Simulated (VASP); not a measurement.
# MoS2 (R3m) in VASP: further runs

Aim: see how the results for MoS2 move with the level of theory and the settings. Levels: PBEsol, PBE, PBEsol+D3(BJ), LDA. Tasks: single point.

Program: VASP 6.6.1. These are calculated values, not measurements. Logs are shortened: lines on timing, memory, paths and dates and some standing lists are left out, and cuts for length are marked.

### Step 1. The cell of the first run

It takes space group R3m (No. 160, trigonal). The conventional cell has a = 3.175 Å, b = 3.175 Å, c = 18.582 Å, α = 90.00°, β = 90.00°, γ = 120.00°. Mo (site symmetry 3m) has 6 S at 2.40 Å and 6 Mo at 3.18 Å within 3.2 Å. S (site symmetry 3m) has 3 Mo at 2.40 Å and 7 S at 3.11 to 3.18 Å within 3.2 Å. S (site symmetry 3m) has 3 Mo at 2.40 Å and 7 S at 3.11 to 3.18 Å within 3.2 Å.

### Step 2. Single point, PBEsol

The input, INCAR:

```
SYSTEM = MoS2
PREC     = Accurate       ! precision mode
ENCUT    = 500            ! plane-wave cutoff, eV
EDIFF    = 1E-6           ! SCF threshold, eV
ISMEAR   = 0              ! smearing method
SIGMA    = 0.01           ! smearing width, eV
LREAL    = .False.        ! projectors in reciprocal space
LASPH    = .True.         ! aspherical terms in the spheres
NELM     = 120            ! most SCF steps
ALGO     = Normal         ! electronic algorithm
ISIF     = 2              ! what is computed and relaxed
LWAVE    = .False.        ! write WAVECAR
LCHARG   = .False.        ! write CHGCAR
GGA      = PS             ! functional
NBANDS   = 20             ! bands
GGA_COMPAT= .False.
```

The input, KPOINTS:

```
Automatic mesh
0
Gamma
  4 4 4
  0 0 0
```

The input, POSCAR:

```
MoS2
1.0
    1.5875907347      0.9165959380      6.1939395993
   -1.5875907347      0.9165959380      6.1939395993
    0.0000000000     -1.8331918760      6.1939395993
Mo S
1 2
Direct
   -0.0000146007     -0.0000146007     -0.0000146007
    0.4170015121      0.4170015121      0.4170015121
    0.2496797553      0.2496797553      0.2496797553
```

Potentials or basis: VASP PAW PBE potentials, release 64 (Mo_sv, S).

The run is started by

```
$ cat potpaw_PBE.64/Mo_sv/POTCAR potpaw_PBE.64/S/POTCAR > POTCAR
$ mpirun -np 1 vasp_std > vasp.out
```

OUTCAR:

```text
SYSTEM = MoS2
   PREC = Accurate
   ENCUT = 500
   EDIFF = 1E-6
   ISMEAR = 0
   LREAL = .False.
   LASPH = .True.
   NELM = 120
   ISIF = 2
   GGA = PS

 ion  position               nearest neighbor table
   1  1.000  1.000  1.000-   3 2.40   3 2.40   3 2.40   2 2.40   2 2.40   2 2.40
   2  0.417  0.417  0.417-   1 2.40   1 2.40   1 2.40
   3  0.250  0.250  0.250-   1 2.40   1 2.40   1 2.40

  LATTYP: Found a trigonal (rhomboedric) cell.
 ALAT       =     6.4595263150
 COS(alpha) =     0.8791891991

  Lattice vectors:

 A1 = (   1.5875907347,   0.9165959380,   6.1939395993)
 A2 = (  -1.5875907347,   0.9165959380,   6.1939395993)
 A3 = (   0.0000000000,  -1.8331918760,   6.1939395993)

Analysis of symmetry for initial positions (statically):
=====================================================================
 Subroutine PRICEL returns:
 Original cell was already a primitive cell.

 Routine SETGRP: Setting up the symmetry group for a
 trigonal (rhombohedral) supercell.

 Subroutine GETGRP returns: Found  6 space group operations
 (whereof  6 operations were pure point group operations)
 out of a pool of 12 trial point group operations.

The static configuration has the point symmetry C_3v.

Analysis of symmetry for dynamics (positions and initial velocities):
=====================================================================
 Subroutine PRICEL returns:
 Original cell was already a primitive cell.

 Routine SETGRP: Setting up the symmetry group for a
 trigonal (rhombohedral) supercell.

 Subroutine GETGRP returns: Found  6 space group operations
 (whereof  6 operations were pure point group operations)
 out of a pool of 12 trial point group operations.

The dynamic configuration has the point symmetry C_3v.

 Subroutine INISYM returns: Found  6 space group operations
 (whereof  6 operations are pure point group operations),
 and found     1 'primitive' translations

----------------------------------------------------------------------------------------

                                     Primitive cell

  volume of cell :      54.0798

  direct lattice vectors                    reciprocal lattice vectors
     1.587590735  0.916595938  6.193939599     0.314942629  0.181832212  0.053816045
    -1.587590735  0.916595938  6.193939599    -0.314942629  0.181832212  0.053816045
     0.000000000 -1.833191876  6.193939599     0.000000000 -0.363664423  0.053816045

  length of vectors
     6.459526315  6.459526315  6.459526315     0.367624781  0.367624781  0.367624781

  position of ions in fractional coordinates (direct lattice)
     0.999985399  0.999985399  0.999985399
     0.417001512  0.417001512  0.417001512
     0.249679755  0.249679755  0.249679755

  ion indices of the primitive-cell ions
   primitive index   ion index
                 1           1
                 2           2
                 3           3

----------------------------------------------------------------------------------------

 KPOINTS: Automatic mesh

Automatic generation of k-mesh.
 Grid dimensions read from file:
 generate k-points for:    4    4    4

 Generating k-lattice:

  Cartesian coordinates                     Fractional coordinates (reciprocal lattice)
     0.078735657  0.045458053  0.013454011     0.250000000  0.000000000 -0.000000000
    -0.078735657  0.045458053  0.013454011     0.000000000  0.250000000 -0.000000000
     0.000000000 -0.090916106  0.013454011    -0.000000000 -0.000000000  0.250000000

  Length of vectors
     0.091906195  0.091906195  0.091906195

  Shift w.r.t. Gamma in fractional coordinates (k-lattice)
     0.000000000  0.000000000  0.000000000

 Subroutine IBZKPT returns following result:
 ===========================================

 Found     13 irreducible k-points:

 Following reciprocal coordinates:
            Coordinates               Weight
  0.000000  0.000000  0.000000      1.000000
  0.250000  0.000000  0.000000      6.000000
  0.500000  0.000000  0.000000      3.000000
  0.250000  0.250000  0.000000      6.000000
  0.500000  0.250000  0.000000     12.000000
 -0.250000  0.250000  0.000000      6.000000
  0.500000  0.500000  0.000000      3.000000
  0.250000  0.250000  0.250000      2.000000
  0.500000  0.250000  0.250000      6.000000
 -0.250000  0.250000  0.250000      6.000000
  0.500000  0.500000  0.250000      6.000000
 -0.250000  0.500000  0.250000      6.000000
  0.500000  0.500000  0.500000      1.000000
   k-points           NKPTS =     13   k-points in BZ     NKDIM =     13   number of bands    NBANDS=     20
   number of dos      NEDOS =    301   number of ions     NIONS =      3
   total plane-waves  NPLWV = 110592
   dimension x,y,z NGX =    48 NGY =   48 NGZ =   48
   dimension x,y,z NGXF=    96 NGYF=   96 NGZF=   96
   ions per type =               1   2
   NGX,Y,Z   is equivalent  to a cutoff of  12.35, 12.35, 12.35 a.u.
   NGXF,Y,Z  is equivalent  to a cutoff of  24.71, 24.71, 24.71 a.u.
 SYSTEM =  MoS2
   PREC   = accura    normal or accurate (medium, high low for compatibility)
   ISTART =      0    job   : 0-new  1-cont  2-samecut
   ICHARG =      2    charge: 1-file 2-atom 10-const
   ISPIN  =      1    spin polarized calculation?
   LNONCOLLINEAR =      F non collinear calculations
   LSORBIT =      F    spin-orbit coupling
   LASPH  =      T    aspherical Exc in radial PAW
   ENCUT  =  500.0 eV  36.75 Ry    6.06 a.u.  11.78 11.78 11.78*2*pi/ulx,y,z
   NELM   =    120;   NELMIN=  2; NELMDL= -5     # of ELM steps
   EDIFF  = 0.1E-05   stopping-criterion for ELM
   LREAL  =      F    real-space projection
   EDIFFG = 0.1E-04   stopping-criterion for IOM
   NSW    =      0    number of steps for IOM
   IBRION =     -1    ionic relax: 0-MD 1-quasi-New 2-CG
   NFREE  =      0    steps in history (QN), initial steepest desc. (CG)
   ISIF   =      2    stress and relaxation
   ISYM   =      2    0-nonsym 1-usesym 2-fastsym
   POTIM  = 0.5000    time-step for ionic-motion
   TEBEG  =    0.0;   TEEND  =   0.0 temperature during run
   PSTRESS=    0.0 pullay stress
   NELECT =      26.0000    total number of electrons
   NUPDOWN=      -1.0000    fix difference up-down
   EMIN   =  10.00;   EMAX   =-10.00  energy-range for DOS
   EFERMI =   0.00;   METHOD = LEGACY
   ISMEAR =     0;   SIGMA  =   0.01  broadening in eV -4-tet -1-fermi 0-gaus
   EFERMI_NEDOS =   21; number of points for ismear=-14 and -15
   IALGO  =     38    algorithm
   IMIX   =      4    mixing-type and parameters
     AMIX     =   0.40;   BMIX     =  1.00
     AMIX_MAG =   1.60;   BMIX_MAG =  1.00
  volume/ion in A,a.u.               =      18.03       121.65
  Fermi-wavevector in a.u.,A,eV,Ry     =   1.282491  2.423557 22.378639  1.644784
  Thomas-Fermi vector in A             =   2.414800
   LORBIT       =      0    0 simple, 1 ext, 2 COOP (PROOUT), +10 PAW based schemes
   GGA     = PS    functional components
   LHFCALC =     F    Hartree Fock is set to
   AEXX    =    0.0000 exact exchange contribution
   IVDW    =     0    specifies the selected vdW correction
   LEPSILON=     F    determine dielectric tensor
   LRPA    =     F    only Hartree local field effects (RPA)
 non-spin polarized calculation
 Gauss-broadening in eV      SIGMA  =   0.01
  energy-cutoff  :      500.00
  volume of cell :       54.08
 maximum number of plane-waves:      1384
   NGX = 23   NGY = 23   NGZ = 23

 number of electron      25.9999998 magnetization

 Free energy of the ion-electron system (eV)
  ---------------------------------------------------
  ext. energy  EPLUGINS =         0.00000000
  ---------------------------------------------------
  free energy    TOTEN  =       -23.49566684 eV

  energy without entropy =      -23.49566684  energy(sigma->0) =      -23.49566684

 E-fermi :   7.4392     XC(G=0): -10.9260

 val. band max:        7.3285650635   @ k =   0.5000   0.5000   0.5000
 cond. band min:       8.5424482964   @ k =  -0.2500   0.2500   0.0000
 fundamental gap:      1.2138832329
 Fermi energy:         7.4391890053

 k-point     1 :       0.0000    0.0000    0.0000
  band No.  band energies     occupation
      1     -54.1109      2.00000
      2     -28.2917      2.00000
      3     -28.0783      2.00000
      4     -28.0783      2.00000
      5      -7.6415      2.00000
      6      -5.9697      2.00000
[... 12 lines left out ...]
     19      15.3380      0.00000
     20      15.6774      0.00000

 k-point     2 :       0.2500    0.0000    0.0000
  band No.  band energies     occupation
      1     -54.0913      2.00000
      2     -28.2747      2.00000
      3     -28.2526      2.00000
      4     -28.1233      2.00000
      5      -6.7746      2.00000
      6      -5.6955      2.00000
[... 12 lines left out ...]
     19      15.4977      0.00000
     20      16.1668      0.00000

 k-point     3 :       0.5000    0.0000    0.0000
  band No.  band energies     occupation
      1     -54.0716      2.00000
      2     -28.4652      2.00000
      3     -28.2132      2.00000
      4     -28.1678      2.00000
      5      -5.6425      2.00000
      6      -5.3659      2.00000
[... 12 lines left out ...]
     19      14.0792      0.00000
     20      14.6295      0.00000

 k-point     4 :       0.2500    0.2500    0.0000
  band No.  band energies     occupation
      1     -54.0913      2.00000
      2     -28.2747      2.00000
      3     -28.2526      2.00000
      4     -28.1233      2.00000
      5      -6.7399      2.00000
      6      -5.7482      2.00000
[... 12 lines left out ...]
     19      15.4556      0.00000
     20      16.2232      0.00000

 k-point     5 :       0.5000    0.2500    0.0000
  band No.  band energies     occupation
      1     -54.0716      2.00000
      2     -28.3942      2.00000
      3     -28.2415      2.00000
      4     -28.2132      2.00000
      5      -5.6425      2.00000
      6      -5.3778      2.00000
[... 12 lines left out ...]
     19      15.3751      0.00000
     20      15.9276      0.00000

 k-point     6 :      -0.2500    0.2500    0.0000
  band No.  band energies     occupation
      1     -54.0716      2.00000
      2     -28.3942      2.00000
      3     -28.2415      2.00000
      4     -28.2132      2.00000
      5      -5.6869      2.00000
      6      -5.3270      2.00000
[... 12 lines left out ...]
     19      15.1367      0.00000
     20      16.4070      0.00000

 k-point     7 :       0.5000    0.5000    0.0000
  band No.  band energies     occupation
      1     -54.0716      2.00000
      2     -28.4652      2.00000
      3     -28.2132      2.00000
      4     -28.1678      2.00000
      5      -5.5532      2.00000
      6      -5.4685      2.00000
[... 12 lines left out ...]
     19      14.4227      0.00000
     20      15.2212      0.00000

 k-point     8 :       0.2500    0.2500    0.2500
  band No.  band energies     occupation
      1     -54.1109      2.00000
      2     -28.2917      2.00000
      3     -28.0783      2.00000
      4     -28.0783      2.00000
      5      -7.5348      2.00000
      6      -6.1626      2.00000
[... 12 lines left out ...]
     19      15.5589      0.00000
     20      16.2419      0.00000

 k-point     9 :       0.5000    0.2500    0.2500
  band No.  band energies     occupation
      1     -54.0913      2.00000
      2     -28.2747      2.00000
      3     -28.2526      2.00000
      4     -28.1233      2.00000
      5      -6.6369      2.00000
      6      -5.8908      2.00000
[... 12 lines left out ...]
     19      15.5159      0.00000
     20      16.1646      0.00000

 k-point    10 :      -0.2500    0.2500    0.2500
  band No.  band energies     occupation
      1     -54.0716      2.00000
      2     -28.4652      2.00000
      3     -28.2132      2.00000
      4     -28.1678      2.00000
      5      -5.6095      2.00000
      6      -5.4056      2.00000
[... 12 lines left out ...]
     19      14.3824      0.00000
     20      15.3500      0.00000

 k-point    11 :       0.5000    0.5000    0.2500
  band No.  band energies     occupation
      1     -54.0913      2.00000
      2     -28.2747      2.00000
      3     -28.2526      2.00000
      4     -28.1233      2.00000
      5      -6.5820      2.00000
      6      -5.9630      2.00000
[... 12 lines left out ...]
     19      15.5815      0.00000
     20      16.0859      0.00000

 k-point    12 :      -0.2500    0.5000    0.2500
  band No.  band energies     occupation
      1     -54.0716      2.00000
      2     -28.3942      2.00000
      3     -28.2415      2.00000
      4     -28.2132      2.00000
      5      -5.5657      2.00000
      6      -5.4610      2.00000
[... 12 lines left out ...]
     19      15.0013      0.00000
     20      16.1732      0.00000

 k-point    13 :       0.5000    0.5000    0.5000
  band No.  band energies     occupation
      1     -54.1109      2.00000
      2     -28.2917      2.00000
      3     -28.0783      2.00000
      4     -28.0783      2.00000
      5      -7.3947      2.00000
      6      -6.3837      2.00000
[... 12 lines left out ...]
     19      15.8155      0.00000
     20      17.1345      0.00000

------------------------ aborting loop because EDIFF is reached ----------------------------------------

  FORCE on cell =-STRESS in cart. coord.  units (eV):
  Direction    XX          YY          ZZ          XY          YZ          ZX
  --------------------------------------------------------------------------------------
  -------------------------------------------------------------------------------------
  Total       -1.2279550     -1.2279550     -0.4733651      0.0000000      0.0000000      0.0000000
  in kB      -36.3796360    -36.3796360    -14.0240071      0.0000000      0.0000000      0.0000000
  external PRESSURE =     -28.9277597 kB  Pullay stress =       0.0000000 kB

 VOLUME and BASIS-vectors are now :
 -----------------------------------------------------------------------------
  energy-cutoff  :      500.00
  volume of cell :       54.08
      direct lattice vectors                 reciprocal lattice vectors
     1.587590735  0.916595938  6.193939599     0.314942629  0.181832212  0.053816045
    -1.587590735  0.916595938  6.193939599    -0.314942629  0.181832212  0.053816045
     0.000000000 -1.833191876  6.193939599     0.000000000 -0.363664423  0.053816045

 POSITION                                       TOTAL-FORCE (eV/Angst)
 -----------------------------------------------------------------------------------
      0.00000      0.00000     18.58155         0.000000      0.000000     -0.002726
      0.00000      0.00000      7.74865         0.000000     -0.000000     -0.179537
      0.00000      0.00000      4.63950         0.000000     -0.000000      0.182263
 -----------------------------------------------------------------------------------
    total drift:                               -0.000000     -0.000000     -0.000029

  FREE ENERGIE OF THE ION-ELECTRON SYSTEM (eV)
  ---------------------------------------------------
  free  energy   TOTEN  =       -23.4956668351 eV

  energy  without entropy=      -23.4956668351  energy(sigma->0) =      -23.49566684
```

It took 29 s on 1 thread of Intel Xeon (Emerald Rapids), shared host; peak memory 0.31 GiB.

Results:

* Free energy: -23.4957 eV
* Pressure: -2.9 GPa
* Largest force: 0.182 eV/Å
* Band gap on the k mesh: 1.21 eV (least direct gap 2.12 eV)

Forces in eV/Å, atoms in the order of the input:
```
Mo   0.000  0.000 -0.003
S    0.000  0.000 -0.180
S    0.000  0.000  0.182
```

Levels at points of the mesh, in eV from the valence-band top:
```csv
k point,band 11,band 12,band 13,band 14,band 15,band 16
"(0.00, 0.00, 0.00)",-2.24,-1.25,-1.16,2.03,2.03,2.42
"(0.50, 0.00, 0.00)",-2.33,-1.60,-1.45,1.59,2.01,3.43
"(0.50, 0.50, 0.00)",-2.88,-1.78,-1.29,1.55,2.13,2.97
"(0.50, 0.50, 0.50)",-2.21,-2.21,0.00,2.12,2.12,2.29
```

Caveat: the k points lie up to 0.58 Å⁻¹ apart; the PAW data sets were made with another functional, which shifts forces and pressure a little.

### Step 3. Single point, PBEsol

The input, INCAR:

```
ALGO = Normal
EDIFF = 1E-6
ENCUT = 500
GGA = PS
GGA_COMPAT = F
ISIF = 2
ISMEAR = 0
LASPH = T
LCHARG = T
LELF = T
LREAL = F
LVHAR = T
LWAVE = F
NBANDS = 20
NELM = 120
PREC = Accurate
SIGMA = 0.01
```

The input, KPOINTS:

```
k-points
0
Gamma
  3 3 3
```

POSCAR is that of step 2.

Potentials or basis: VASP PAW PBE potentials, release 64 (Mo_sv, S).

The run is started by

```
$ cat potpaw_PBE.64/Mo_sv/POTCAR potpaw_PBE.64/S/POTCAR > POTCAR
$ mpirun -np 1 vasp_std > vasp.out
```

Wall time 26 s (1 thread of Intel Xeon (Emerald Rapids), shared host); peak memory 0.3 GiB.

Results (log left out):

```yaml
Free_energy: -23.4467 eV
Pressure: -2.6 GPa
Largest_force: 0.365 eV/Å
Band_gap_on_the_k_mesh: 1.14 eV (least direct gap 1.66 eV)
```

Forces on the atoms (eV/Å):
```
Mo   0.000  0.000 -0.002
S    0.000  0.000 -0.363
S    0.000  0.000  0.365
```

Stress tensor (GPa, compression positive):
```
-2.93  0.00  0.00
 0.00 -2.93  0.00
 0.00  0.00 -1.95
```

Levels at points of the mesh, in eV from the valence-band top:
```
           k point  band 10  band 11  band 12  band 13  band 14  band 15  band 16  band 17
(0.00, 0.00, 0.00)    -2.10    -2.10    -1.14    -1.03     2.16     2.16     2.56     2.56
```

Caveat: the k points lie up to 0.77 Å⁻¹ apart; the PAW data sets were made with another functional, which shifts forces and pressure a little. A k mesh can miss the band edges.

### Step 4. Single point, PBE

The input, INCAR:

```
SYSTEM = MoS2
  PREC = Accurate
  ENCUT = 500
  EDIFF = 1E-6
  ISMEAR = 0
  SIGMA = 0.01
  LREAL = .False.
  LASPH = .True.
  NELM = 120
  ALGO = Normal
  ISIF = 2
  LWAVE = .False.
  LCHARG = .True.
  GGA = PE
  LELF = .True.
  LVHAR = .True.
  NBANDS = 20
  GGA_COMPAT = .False.
```

The input, KPOINTS:

```
regular mesh
0
Gamma
  4 4 4
  0 0 0
```

POSCAR is that of step 3.

The run is started by

```
$ cat potpaw_PBE.64/Mo_sv/POTCAR potpaw_PBE.64/S/POTCAR > POTCAR
$ mpirun -np 1 vasp_std > vasp.out
```

Run time: 48 s. Hardware: 1 thread of Intel Xeon (Emerald Rapids), shared host; peak memory 0.3 GiB.

Results (log left out):

| Property | Result |
| --- | --- |
| Free energy | -21.8677 eV |
| Pressure | 1.9 GPa |
| Largest force | 0.065 eV/Å |
| Band gap on the k mesh | 1.24 eV (least direct gap 2.12 eV) |

Forces in eV/Å, atoms in the order of the input:
```
Mo   0.000  0.000 -0.003
S    0.000  0.000  0.065
S    0.000  0.000 -0.063
```

Stress tensor (GPa, compression positive):
```
1.32 0.00 0.00
0.00 1.32 0.00
0.00 0.00 2.97
```

Levels at points of the mesh, in eV from the valence-band top:
```
           k point  band 10  band 11  band 12  band 13  band 14  band 15  band 16  band 17
(0.00, 0.00, 0.00)    -2.24    -2.24    -1.26    -1.12     2.04     2.04     2.41     2.41
(0.50, 0.00, 0.00)    -3.93    -2.34    -1.61    -1.42     1.60     2.02     3.46     3.47
(0.50, 0.50, 0.00)    -3.86    -2.87    -1.79    -1.27     1.56     2.14     3.02     3.85
(0.50, 0.50, 0.50)    -3.35    -2.21    -2.21     0.00     2.12     2.12     2.28     2.28
```

Caveat: the k points lie up to 0.58 Å⁻¹ apart.

(Part 1 of 2 ends here.)
